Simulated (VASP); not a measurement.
# CuO (C2/c) in VASP: notebook, part 2 of 3

VASP 6.6.1. Earlier steps stand in the parts before.

## (4) Single point, PBEsol+U

Contents of INCAR:

```
PREC     = Accurate       # precision mode
ENCUT    = 820            # plane-wave cutoff, eV
EDIFF    = 1E-6           # SCF threshold, eV
ISMEAR   = -1             # smearing method
SIGMA    = 0.05           # smearing width, eV
LREAL    = F              # projectors in reciprocal space
LASPH    = T              # aspherical terms in the spheres
NELM     = 200            # most SCF steps
ALGO     = Normal         # electronic algorithm
ISIF     = 2              # what is computed and relaxed
LWAVE    = F              # write WAVECAR
LCHARG   = F              # write CHGCAR
LMAXMIX  = 4              # l up to which the mixer works
LDAU     = T              # DFT+U
LDAUTYPE = 2            
LDAUL    = 2 -1           # shell
LDAUU    = 8 0            # U, eV
LDAUJ    = 0 0          
LDAUPRINT= 1            
GGA      = PS             # functional
NBANDS   = 33             # bands
GGA_COMPAT= F
```

Contents of KPOINTS:

```
Automatic mesh
0
Gamma
  10 10 5
```

Contents of POSCAR:

```
CuO
1.0
    2.3418500000     -1.7113000000      0.0000000000
    2.3418500000      1.7113000000      0.0000000000
   -0.8500274268      0.0000000000      5.0578693947
Cu O
2 2
Direct
    0.5000000000      0.0000000000      0.5000000000
    0.0000000000      0.5000000000      0.0000000000
    0.4184000000      0.5816000000      0.7500000000
    0.5816000000      0.4184000000      0.2500000000
```

Potentials or basis: VASP PAW PBE potentials, release 64 (Cu_sv_GW, O).

Started as:

```bash
> cat potpaw_PBE.64/Cu_sv_GW/POTCAR potpaw_PBE.64/O/POTCAR > POTCAR
> mpirun -np 1 vasp_std > vasp.out
```

OUTCAR:

```text
PREC = Accurate
   ENCUT = 820
   EDIFF = 1E-6
   ISMEAR = -1
   LREAL = F
   LASPH = T
   NELM = 200
   ISIF = 2
   GGA = PS

 ion  position               nearest neighbor table
   1  0.500  0.000  0.500-   3 1.95   4 1.95   4 1.96   3 1.96
   2  0.000  0.500  0.000-   4 1.95   3 1.95   4 1.96   3 1.96
   3  0.418  0.582  0.750-   2 1.95   1 1.95   2 1.96   1 1.96
   4  0.582  0.418  0.250-   1 1.95   2 1.95   2 1.96   1 1.96

  LATTYP: Found a base centered monoclinic cell.
 ALAT       =     4.6837000000
 B/A-ratio  =     0.7307470589
 C/A-ratio  =     1.0950317057
 COS(beta)  =    -0.1657361228

  Lattice vectors:

 A1 = (   2.3418500000,  -1.7113000000,   0.0000000000)
 A2 = (   2.3418500000,   1.7113000000,   0.0000000000)
 A3 = (  -0.8500274268,   0.0000000000,   5.0578693947)

Analysis of symmetry for initial positions (statically):
=====================================================================
 Subroutine PRICEL returns:
 Original cell was already a primitive cell.

 Routine SETGRP: Setting up the symmetry group for a
 base centered monoclinic supercell.

 Subroutine GETGRP returns: Found  4 space group operations
 (whereof  2 operations were pure point group operations)
 out of a pool of  4 trial point group operations.

The static configuration has the point symmetry S_2 .
 The point group associated with its full space group is C_2h.

Analysis of symmetry for dynamics (positions and initial velocities):
=====================================================================
 Subroutine PRICEL returns:
 Original cell was already a primitive cell.

 Routine SETGRP: Setting up the symmetry group for a
 base centered monoclinic supercell.

 Subroutine GETGRP returns: Found  4 space group operations
 (whereof  2 operations were pure point group operations)
 out of a pool of  4 trial point group operations.

The dynamic configuration has the point symmetry S_2 .
 The point group associated with its full space group is C_2h.

 Subroutine INISYM returns: Found  4 space group operations
 (whereof  2 operations are pure point group operations),
 and found     1 'primitive' translations

----------------------------------------------------------------------------------------

                                     Primitive cell

  volume of cell :      40.5399

  direct lattice vectors                    reciprocal lattice vectors
[... 156 lines left out ...]
  o =  0.9308  v =  0.8784  0.1553  0.4048 -0.1854  0.0784  0.0000  0.0000  0.0000  0.0000  0.0000      0.0000  0.0000  0.0000  0.0000  0.0000  0.0000  0.0000  0.0000  0.0000  0.0000
  o =  0.9308  v =  0.0000  0.0000  0.0000  0.0000  0.0000  0.8784  0.1553  0.4048 -0.1854  0.0784      0.0000  0.0000  0.0000  0.0000  0.0000  0.0000  0.0000  0.0000  0.0000  0.0000
  o =  0.9470  v =  0.0182  0.3046 -0.2204 -0.4756 -0.7950  0.0000  0.0000  0.0000  0.0000  0.0000      0.0000  0.0000  0.0000  0.0000  0.0000  0.0000  0.0000  0.0000  0.0000  0.0000
  o =  0.9470  v =  0.0000  0.0000  0.0000  0.0000  0.0000  0.0182  0.3046 -0.2204 -0.4756 -0.7950      0.0000  0.0000  0.0000  0.0000  0.0000  0.0000  0.0000  0.0000  0.0000  0.0000
  o =  0.9487  v =  0.0000  0.0000  0.0000  0.0000  0.0000  0.1125 -0.6983  0.2863  0.3416 -0.5487      0.0000  0.0000  0.0000  0.0000  0.0000  0.0000  0.0000  0.0000  0.0000  0.0000
  o =  0.9487  v =  0.1125 -0.6983  0.2863  0.3416 -0.5487  0.0000  0.0000  0.0000  0.0000  0.0000      0.0000  0.0000  0.0000  0.0000  0.0000  0.0000  0.0000  0.0000  0.0000  0.0000
  o =  0.9554  v =  0.0000  0.0000  0.0000  0.0000  0.0000 -0.4583  0.2324  0.8399 -0.1660 -0.0549      0.0000  0.0000  0.0000  0.0000  0.0000  0.0000  0.0000  0.0000  0.0000  0.0000
  o =  0.9554  v = -0.4583  0.2324  0.8399 -0.1660 -0.0549  0.0000  0.0000  0.0000  0.0000  0.0000      0.0000  0.0000  0.0000  0.0000  0.0000  0.0000  0.0000  0.0000  0.0000  0.0000

atom =   2  type =  1  l = 2

 onsite density matrix

spin component  1

  0.9352 -0.0117  0.0092  0.0078 -0.0025
 -0.0117  0.8808  0.0015  0.0889 -0.0280
  0.0092  0.0015  0.9504 -0.0021 -0.0005
  0.0078  0.0889 -0.0021  0.8299  0.0364
 -0.0025 -0.0280 -0.0005  0.0364  0.9361

spin component  2

  0.9352 -0.0117  0.0092  0.0078 -0.0025
 -0.0117  0.8808  0.0015  0.0889 -0.0280
  0.0092  0.0015  0.9504 -0.0021 -0.0005
  0.0078  0.0889 -0.0021  0.8299  0.0364
 -0.0025 -0.0280 -0.0005  0.0364  0.9361

 occupancies and eigenvectors

  o =  0.7504  v =  0.0738  0.5843 -0.0154 -0.7715  0.2402  0.0000  0.0000  0.0000  0.0000  0.0000      0.0000  0.0000  0.0000  0.0000  0.0000  0.0000  0.0000  0.0000  0.0000  0.0000
  o =  0.7504  v =  0.0000  0.0000  0.0000  0.0000  0.0000  0.0738  0.5843 -0.0154 -0.7715  0.2402      0.0000  0.0000  0.0000  0.0000  0.0000  0.0000  0.0000  0.0000  0.0000  0.0000
  o =  0.9308  v =  0.8784  0.1553 -0.4048  0.1854 -0.0784  0.0000  0.0000  0.0000  0.0000  0.0000      0.0000  0.0000  0.0000  0.0000  0.0000  0.0000  0.0000  0.0000  0.0000  0.0000
  o =  0.9308  v =  0.0000  0.0000  0.0000  0.0000  0.0000  0.8784  0.1553 -0.4048  0.1854 -0.0784      0.0000  0.0000  0.0000  0.0000  0.0000  0.0000  0.0000  0.0000  0.0000  0.0000
  o =  0.9470  v = -0.0182 -0.3046 -0.2204 -0.4756 -0.7950  0.0000  0.0000  0.0000  0.0000  0.0000      0.0000  0.0000  0.0000  0.0000  0.0000  0.0000  0.0000  0.0000  0.0000  0.0000
  o =  0.9470  v =  0.0000  0.0000  0.0000  0.0000  0.0000 -0.0182 -0.3046 -0.2204 -0.4756 -0.7950      0.0000  0.0000  0.0000  0.0000  0.0000  0.0000  0.0000  0.0000  0.0000  0.0000
  o =  0.9487  v =  0.0000  0.0000  0.0000  0.0000  0.0000 -0.1125  0.6983  0.2863  0.3416 -0.5487      0.0000  0.0000  0.0000  0.0000  0.0000  0.0000  0.0000  0.0000  0.0000  0.0000
  o =  0.9487  v = -0.1125  0.6983  0.2863  0.3416 -0.5487  0.0000  0.0000  0.0000  0.0000  0.0000      0.0000  0.0000  0.0000  0.0000  0.0000  0.0000  0.0000  0.0000  0.0000  0.0000
  o =  0.9554  v =  0.0000  0.0000  0.0000  0.0000  0.0000 -0.4583  0.2324 -0.8399  0.1660  0.0549      0.0000  0.0000  0.0000  0.0000  0.0000  0.0000  0.0000  0.0000  0.0000  0.0000
  o =  0.9554  v = -0.4583  0.2324 -0.8399  0.1660  0.0549  0.0000  0.0000  0.0000  0.0000  0.0000      0.0000  0.0000  0.0000  0.0000  0.0000  0.0000  0.0000  0.0000  0.0000  0.0000

 number of electron      49.9999994 magnetization

 Free energy of the ion-electron system (eV)
  ---------------------------------------------------
  ext. energy  EPLUGINS =         0.00000000
  ---------------------------------------------------
  free energy    TOTEN  =       -14.66050390 eV

  energy without entropy =      -14.64383492  energy(sigma->0) =      -14.65216941

 E-fermi :   5.0603     XC(G=0): -12.4568

 val. band max:        5.0582663875   @ k =   0.4000   0.1000   0.0000
 cond. band min:       5.0821132753   @ k =   0.5000   0.5000   0.4000
 fundamental gap:      0.0238468879
 Fermi energy:         5.0602978946

 k-point     1 :       0.0000    0.0000    0.0000
  band No.  band energies     occupation
      1    -105.2008      2.00000
      2    -105.2002      2.00000
      3     -62.9467      2.00000
      4     -62.9460      2.00000
      5     -62.9422      2.00000
      6     -62.9316      2.00000
[... 853 lines left out ...]
     32      18.7861      0.00000
     33      19.8588      0.00000

 [... further k-points ...]

------------------------ aborting loop because EDIFF is reached ----------------------------------------

  FORCE on cell =-STRESS in cart. coord.  units (eV):
  Direction    XX          YY          ZZ          XY          YZ          ZX
  --------------------------------------------------------------------------------------
  -------------------------------------------------------------------------------------
  Total       -1.2126943     -0.8671856     -1.6841405      0.0000000      0.0000000     -0.0413016
  in kB      -47.9268734    -34.2720290    -66.5588898      0.0000000      0.0000000     -1.6322818
  external PRESSURE =     -49.5859307 kB  Pullay stress =       0.0000000 kB

 VOLUME and BASIS-vectors are now :
 -----------------------------------------------------------------------------
  energy-cutoff  :      820.00
  volume of cell :       40.54
      direct lattice vectors                 reciprocal lattice vectors
     2.341850000 -1.711300000  0.000000000     0.213506416 -0.292175539  0.035881968
     2.341850000  1.711300000  0.000000000     0.213506416  0.292175539  0.035881968
    -0.850027427  0.000000000  5.057869395     0.000000000  0.000000000  0.197711709

 POSITION                                       TOTAL-FORCE (eV/Angst)
 -----------------------------------------------------------------------------------
      0.74591     -0.85565      2.52893        -0.000000      0.000000      0.000000
      1.17092      0.85565      0.00000        -0.000000      0.000000      0.000000
      1.70433      0.27928      3.79340         0.000000     -0.212671      0.000000
      2.12934     -0.27928      1.26447         0.000000      0.212671      0.000000
 -----------------------------------------------------------------------------------
    total drift:                                0.000000      0.000000      0.000000

  FREE ENERGIE OF THE ION-ELECTRON SYSTEM (eV)
  ---------------------------------------------------
  free  energy   TOTEN  =       -14.6605038981 eV

  energy  without entropy=      -14.6438349211  energy(sigma->0) =      -14.65216941
```

Wall time 3 min (1 thread of Intel Xeon 6975P-C (Granite Rapids), shared host); peak memory 0.46 GiB.

What came out:

* Free energy: -14.6605 eV
* Pressure: -5.0 GPa
* Largest force: 0.213 eV/Å
* Band gap on the k mesh: zero (bands 25 and 26 overlap by 0.62 eV)

Forces on the atoms (eV/Å):
```
Cu   0.000  0.000  0.000
Cu   0.000  0.000  0.000
O    0.000 -0.213  0.000
O    0.000  0.213  0.000
```

Levels at points of the mesh, in eV from the Fermi level:
| k point | band 23 | band 24 | band 25 | band 26 | band 27 | band 28 |
| --- | --- | --- | --- | --- | --- | --- |
| (0.00, 0.00, 0.00) | -2.76 | -2.34 | 0.22 | 1.00 | 1.84 | 6.42 |
| (0.50, 0.00, 0.00) | -2.52 | -1.98 | 0.10 | 0.36 | 5.31 | 6.76 |
| (0.50, 0.50, 0.00) | -2.42 | -2.11 | -1.12 | 1.16 | 3.80 | 7.51 |

Eigenvalues of the final occupation matrices:
```csv
site,spin,trace,eigenvalues
site 1 d,1,4.53,0.75 0.93 0.95 0.95 0.96
site 1 d,2,4.53,0.75 0.93 0.95 0.95 0.96
site 2 d,1,4.53,0.75 0.93 0.95 0.95 0.96
site 2 d,2,4.53,0.75 0.93 0.95 0.95 0.96
```

Caveat: the cell stands under tension; the PAW data sets were made with another functional, which shifts forces and pressure a little; U without spin polarisation on a metal has little footing.

## (5) Single point, BLYP

This run uses another cell than the first one, of 10.54 Å³/atom.

Contents of INCAR:

```
SYSTEM = CuO
AGGAC = 1.0
AGGAX = 1.0
ALDAC = 0.0
ALDAX = 1.0
ALGO = Normal
EDIFF = 1E-6
ENCUT = 820
GGA = B5
GGA_COMPAT = .FALSE.
ISIF = 2
ISMEAR = -1
LASPH = .TRUE.
LCHARG = .TRUE.
LELF = .TRUE.
LREAL = .FALSE.
LVHAR = .TRUE.
LWAVE = .FALSE.
NBANDS = 33
NELM = 120
PREC = Accurate
SIGMA = 0.05
```

Contents of KPOINTS:

```
k-points
0
G
  10 10 5
  0 0 0
```

Contents of POSCAR:

```
CuO
1.0
    2.3726673498     -1.7338196878      0.0000000000
    2.3726673498      1.7338196878      0.0000000000
   -0.8612132810      0.0000000000      5.1244279405
Cu O
2 2
Direct
    0.5000000000      0.0000000000      0.5000000000
    0.0000000000      0.5000000000      0.0000000000
    0.4184000000      0.5816000000      0.7500000000
    0.5816000000      0.4184000000      0.2500000000
```

Started as:

```bash
> cat potpaw_PBE.64/Cu_sv_GW/POTCAR potpaw_PBE.64/O/POTCAR > POTCAR
> mpirun -np 1 vasp_std > vasp.out
```

Wall time 6.4 min (1 thread of Intel Xeon Platinum 8259CL at 2.50GHz (Skylake/Cascade Lake), shared host); peak memory 0.47 GiB.

The run converged. Its results:

```yaml
Free_energy: -18.1600 eV
Pressure: 4.6 GPa
Largest_force: 0.315 eV/Å
Band_gap_on_the_k_mesh: zero (bands 25 and 26 overlap by 0.59 eV)
```

Forces in eV/Å, atoms in the order of the input:
```
Cu   0.000  0.000  0.000
Cu   0.000  0.000  0.000
O    0.000 -0.315  0.000
O    0.000  0.315  0.000
```

Stress tensor (GPa, compression positive):
```
 4.05  0.00 -0.44
 0.00  6.73  0.00
-0.44  0.00  3.16
```

Levels at points of the mesh, in eV from the Fermi level:
```tsv
k point	band 21	band 22	band 23	band 24	band 25	band 26	band 27	band 28	band 29	band 30
(0.00, 0.00, 0.00)	-2.32	-2.17	-2.11	-1.66	0.20	0.89	1.71	6.25	7.92	13.24
(0.50, 0.00, 0.00)	-2.02	-1.58	-1.47	-1.40	0.01	0.25	4.96	6.27	6.80	11.00
(0.50, 0.50, 0.00)	-2.10	-2.07	-1.63	-1.23	-0.68	1.01	3.64	6.94	8.49	9.69
```

Caveat: the cell stands under pressure; the PAW data sets were made with another functional, which shifts forces and pressure a little; semilocal functionals often make such compounds metallic where correlation or magnetic order opens a gap, which also shifts bond lengths.

[end of part 2 of 3]

The gap in the log of VASP goes by the Fermi energy; the results here count the filled bands.